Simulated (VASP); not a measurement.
# Au (Cmcm) in VASP: further runs, part 2 of 2

VASP 6.6.1.

### Step 3. Single point, PBE

Contents of INCAR:

```
SYSTEM = Au
  ALGO = Normal
  EDIFF = 1E-6
  ENCUT = 500
  GGA = PE
  GGA_COMPAT = .False.
  ISIF = 2
  ISMEAR = 0
  LASPH = .True.
  LCHARG = .True.
  LELF = .True.
  LREAL = .False.
  LVHAR = .True.
  LWAVE = .False.
  NBANDS = 18
  NELM = 120
  PREC = Accurate
  SIGMA = 0.15
```

Contents of KPOINTS:

```
k-points
0
Gamma
  22 22 12
  0 0 0
```

Contents of POSCAR:

```
Au
1.0
    1.4113099650     -2.5559330250      0.0000000000
    1.4113099650      2.5559330250      0.0000000000
    0.0000000000      0.0000000000      4.8931696100
Au
2
Direct
    0.6653279700      0.3346720300      0.2500000000
    0.3346720300      0.6653279700      0.7500000000
```

Potentials or basis: VASP PAW PBE potentials, release 64 (Au).

Run with:

```bash
> cat potpaw_PBE.64/Au/POTCAR > POTCAR
> mpirun -np 1 vasp_std > vasp.out
```

OUTCAR:

```text
SYSTEM = Au
   EDIFF = 1E-6
   ENCUT = 500
   GGA = PE
   ISIF = 2
   ISMEAR = 0
   LASPH = .True.
   LREAL = .False.
   NELM = 120
   PREC = Accurate

 ion  position               nearest neighbor table
   1  0.665  0.335  0.250-   2 2.95   2 2.95   2 2.95   2 2.95   2 2.97   2 2.97
   2  0.335  0.665  0.750-   1 2.95   1 2.95   1 2.95   1 2.95   1 2.97   1 2.97

  LATTYP: Found a base centered orthorhombic cell.
 ALAT       =     2.8226199300
 B/A-ratio  =     1.8110359088
 C/A-ratio  =     1.7335559627

  Lattice vectors:

 A1 = (   1.4113099650,  -2.5559330250,   0.0000000000)
 A2 = (   1.4113099650,   2.5559330250,   0.0000000000)
 A3 = (   0.0000000000,   0.0000000000,   4.8931696100)

Analysis of symmetry for initial positions (statically):
=====================================================================
 Subroutine PRICEL returns:
 Original cell was already a primitive cell.

 Routine SETGRP: Setting up the symmetry group for a
 base centered orthorhombic supercell.

 Subroutine GETGRP returns: Found  8 space group operations
 (whereof  4 operations were pure point group operations)
 out of a pool of  8 trial point group operations.

The static configuration has the point symmetry C_2h.
 The point group associated with its full space group is D_2h.

Analysis of symmetry for dynamics (positions and initial velocities):
=====================================================================
 Subroutine PRICEL returns:
 Original cell was already a primitive cell.

 Routine SETGRP: Setting up the symmetry group for a
 base centered orthorhombic supercell.

 Subroutine GETGRP returns: Found  8 space group operations
 (whereof  4 operations were pure point group operations)
 out of a pool of  8 trial point group operations.

The dynamic configuration has the point symmetry C_2h.
 The point group associated with its full space group is D_2h.

 Subroutine INISYM returns: Found  8 space group operations
 (whereof  4 operations are pure point group operations),
 and found     1 'primitive' translations
[... 113 lines left out ...]
   IMIX   =      4    mixing-type and parameters
     AMIX     =   0.40;   BMIX     =  1.00
     AMIX_MAG =   1.60;   BMIX_MAG =  1.00
  volume/ion in A,a.u.               =      17.65       119.11
  Fermi-wavevector in a.u.,A,eV,Ry     =   1.398358  2.642513 26.604898  1.955405
  Thomas-Fermi vector in A             =   2.521524
   LORBIT       =      0    0 simple, 1 ext, 2 COOP (PROOUT), +10 PAW based schemes
   GGA     = PE    functional components
   LHFCALC =     F    Hartree Fock is set to
   AEXX    =    0.0000 exact exchange contribution
   IVDW    =     0    specifies the selected vdW correction
   LEPSILON=     F    determine dielectric tensor
   LRPA    =     F    only Hartree local field effects (RPA)
 non-spin polarized calculation
 Gauss-broadening in eV      SIGMA  =   0.15
  energy-cutoff  :      500.00
  volume of cell :       35.30
 maximum number of plane-waves:       912
 NGX is ok and might be reduce to    24

 number of electron      21.9999996 magnetization

 Free energy of the ion-electron system (eV)
  ---------------------------------------------------
  ext. energy  EPLUGINS =         0.00000000
  ---------------------------------------------------
  free energy    TOTEN  =        -6.41915282 eV

  energy without entropy =       -6.41226940  energy(sigma->0) =       -6.41571111

 E-fermi :   8.8723     XC(G=0): -12.5048

 val. band max:        8.8699332568   @ k =   0.2273   0.0455   0.2500
 cond. band min:       8.8791153640   @ k =  -0.1818   0.1818   0.1667
 fundamental gap:      0.0091821072
 Fermi energy:         8.8723092592

 k-point     1 :       0.0000    0.0000    0.0000
  band No.  band energies     occupation
      1      -0.5933      2.00000
      2       1.7761      2.00000
      3       4.1432      2.00000
      4       4.1984      2.00000
      5       4.5312      2.00000
      6       4.7739      2.00000
[... 481 lines left out ...]
      5       4.7128      2.00000
      6       4.8590      2.00000
[... 10 lines left out ...]
     17      21.0420      0.00000
     18      23.6150      0.00000

 [... further k-points ...]

------------------------ aborting loop because EDIFF is reached ----------------------------------------

  FORCE on cell =-STRESS in cart. coord.  units (eV):
  Direction    XX          YY          ZZ          XY          YZ          ZX
  --------------------------------------------------------------------------------------
  -------------------------------------------------------------------------------------
  Total        1.0376161      0.4683166      0.4265983      0.0000000      0.0000000      0.0000000
  in kB       47.0928693     21.2548456     19.3614379      0.0000000      0.0000000      0.0000000
  external PRESSURE =      29.2363843 kB  Pullay stress =       0.0000000 kB

 VOLUME and BASIS-vectors are now :
 -----------------------------------------------------------------------------
  energy-cutoff  :      500.00
  volume of cell :       35.30
      direct lattice vectors                 reciprocal lattice vectors
     1.411309965 -2.555933025  0.000000000     0.354280783 -0.195623279  0.000000000
     1.411309965  2.555933025  0.000000000     0.354280783  0.195623279  0.000000000
     0.000000000  0.000000000  4.893169610     0.000000000  0.000000000  0.204366511

 POSITION                                       TOTAL-FORCE (eV/Angst)
 -----------------------------------------------------------------------------------
      1.41131     -0.84513      1.22329         0.000000      0.017868     -0.000000
      1.41131      0.84513      3.66988         0.000000     -0.017868      0.000000
 -----------------------------------------------------------------------------------
    total drift:                                0.000000      0.000000     -0.000000

  FREE ENERGIE OF THE ION-ELECTRON SYSTEM (eV)
  ---------------------------------------------------
  free  energy   TOTEN  =        -6.4191528160 eV

  energy  without entropy=       -6.4122693961  energy(sigma->0) =       -6.41571111
```

OSZICAR:

```text
N       E                     dE             d eps       ncg     rms          rms(c)
DAV:   1     0.120443683199E+03    0.12044E+03   -0.11411E+04 33532   0.115E+03
DAV:   2    -0.491286219744E+01   -0.12536E+03   -0.11959E+03 35566   0.256E+02
DAV:   3    -0.694229121889E+01   -0.20294E+01   -0.20172E+01 39028   0.328E+01
DAV:   4    -0.695107359592E+01   -0.87824E-02   -0.87814E-02 36952   0.228E+00
DAV:   5    -0.695115455650E+01   -0.80961E-04   -0.80961E-04 37268   0.233E-01    0.119E+01
DAV:   6    -0.645563794109E+01    0.49552E+00   -0.94499E-01 34728   0.891E+00    0.773E+00
DAV:   7    -0.642306909001E+01    0.32569E-01   -0.96654E-02 36880   0.283E+00    0.331E+00
DAV:   8    -0.641915941401E+01    0.39097E-02   -0.76072E-03 34838   0.701E-01    0.335E-01
DAV:   9    -0.641913857469E+01    0.20839E-04   -0.31923E-05 37570   0.475E-02    0.236E-02
DAV:  10    -0.641915310604E+01   -0.14531E-04   -0.67372E-06 36960   0.249E-02    0.579E-03
DAV:  11    -0.641915281601E+01    0.29004E-06   -0.14789E-07 19030   0.304E-03
   1 F= -.64191528E+01 E0= -.64157111E+01  d E =-.688342E-02
```

Wall time 10 min (1 thread of Oxide Virtual Turin-like, shared host); peak memory 0.49 GiB.

What came out:

```yaml
Free_energy: -6.4192 eV
Pressure: 2.9 GPa
Largest_force: 0.018 eV/Å
Band_gap_on_the_k_mesh: zero (bands 11 and 12 overlap by 6.72 eV)
```

Forces on the atoms (eV/Å):
```
Au   0.000  0.018  0.000
Au   0.000 -0.018  0.000
```

Levels at points of the mesh, in eV from the Fermi level:
| k point | band 8 | band 9 | band 10 | band 11 | band 12 | band 13 | band 14 | band 15 |
| --- | --- | --- | --- | --- | --- | --- | --- | --- |
| (0.00, 0.00, 0.00) | -3.47 | -3.31 | -2.18 | -2.11 | -1.02 | 2.41 | 14.57 | 15.54 |
| (0.50, 0.00, 0.00) | -1.98 | -1.80 | -1.64 | 0.52 | 1.75 | 5.78 | 7.26 | 7.27 |
| (0.50, 0.50, 0.00) | -1.89 | -1.88 | -1.70 | 0.24 | 1.27 | 5.38 | 6.79 | 6.93 |
| (0.00, 0.00, 0.50) | -4.16 | -2.65 | -2.65 | -2.50 | -2.50 | 10.22 | 10.22 | 14.90 |
| (0.50, 0.00, 0.50) | -2.36 | -1.69 | -1.69 | 0.70 | 0.70 | 4.04 | 4.04 | 13.09 |
| (0.50, 0.50, 0.50) | -2.35 | -1.77 | -1.77 | 0.32 | 0.32 | 3.49 | 3.49 | 12.67 |

Caveat: spin-orbit coupling is left out, which moves the levels of the heavy elements.
